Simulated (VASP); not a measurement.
Input of a VASP 6.6.1 run:

Contents of POSCAR:

```
HfO2
1.0
    3.4343402960      0.0000000000      0.0000000000
    0.0000000000      3.4343402960      0.0000000000
    0.0000000000      0.0000000000      5.3261142398
Hf O
2 4
Direct
    0.5000000000      0.5000000000      0.5000000000
    0.0000000000      0.0000000000      0.0000000000
    0.0000000000      0.5000000000      0.6981066568
    0.5000000000      0.0000000000      0.8018933432
    0.5000000000      0.0000000000      0.3018933432
    0.0000000000      0.5000000000      0.1981066568
```

Contents of INCAR.step1:

```
SYSTEM = HfO2
PREC = Accurate
ENCUT = 520
EDIFF = 1E-5
ISMEAR = 0
SIGMA = 0.01
LREAL = .FALSE.
LASPH = .TRUE.
NELM = 100
ALGO = Normal
ISIF = 2
LWAVE = .TRUE.
LCHARG = .FALSE.
NBANDS = 31
GGA = PE
KPAR = 2
```

The input INCAR.step2:

```
SYSTEM = HfO2
PREC = Accurate
ENCUT = 520
EDIFF = 1E-6
ISMEAR = 0
SIGMA = 0.01
LREAL = .FALSE.
LASPH = .TRUE.
NELM = 100
ALGO = Normal
ISIF = 2
LWAVE = .FALSE.
LCHARG = .FALSE.
GGA = PE
LHFCALC = .TRUE.
HFSCREEN = 0.2079
PRECFOCK = Fast
NBANDS = 31
ISTART = 1
KPAR = 2
```

File KPOINTS:

```
Automatic mesh
0
G
  4 4 4
  0 0 0
```

Potentials or basis: VASP PAW PBE potentials, release 64 (Hf_pv, O).

Launch:

```console
$ cat potpaw_PBE.64/Hf_pv/POTCAR potpaw_PBE.64/O/POTCAR > POTCAR
$ cp INCAR.step1 INCAR
$ mpirun -np 2 vasp_std > vasp.out
$ cp INCAR.step2 INCAR
$ mpirun -np 2 vasp_std > vasp.out
```

Question: Predict the band gap on the k mesh.

Answer: 6.33 eV (least direct gap 6.39 eV).

Question: Estimate the largest force.

Answer: 0.049 eV/Å.

Question: Predict the pressure.

Answer: 12.9 GPa.

Forces on the atoms (eV/Å):
```
Hf   0.000  0.000  0.000
Hf   0.000  0.000  0.000
O    0.000  0.000 -0.049
O    0.000  0.000  0.049
O    0.000  0.000  0.049
O    0.000  0.000 -0.049
```

Caveat: the k points lie up to 0.46 Å⁻¹ apart; the cell differs from its parent crystal (epitaxial xy strain -4.0%); the PAW data sets were made with another functional, which shifts forces and pressure a little; spin-orbit coupling is left out, which moves the levels of the heavy elements. A k mesh can miss the band edges.

Time and hardware: the HSE06 single point behind this (6 atoms in its input) needed 9.6 min of wall time on 2 MPI ranks of AMD EPYC 9R45 (Zen 5). The host was shared with other jobs.
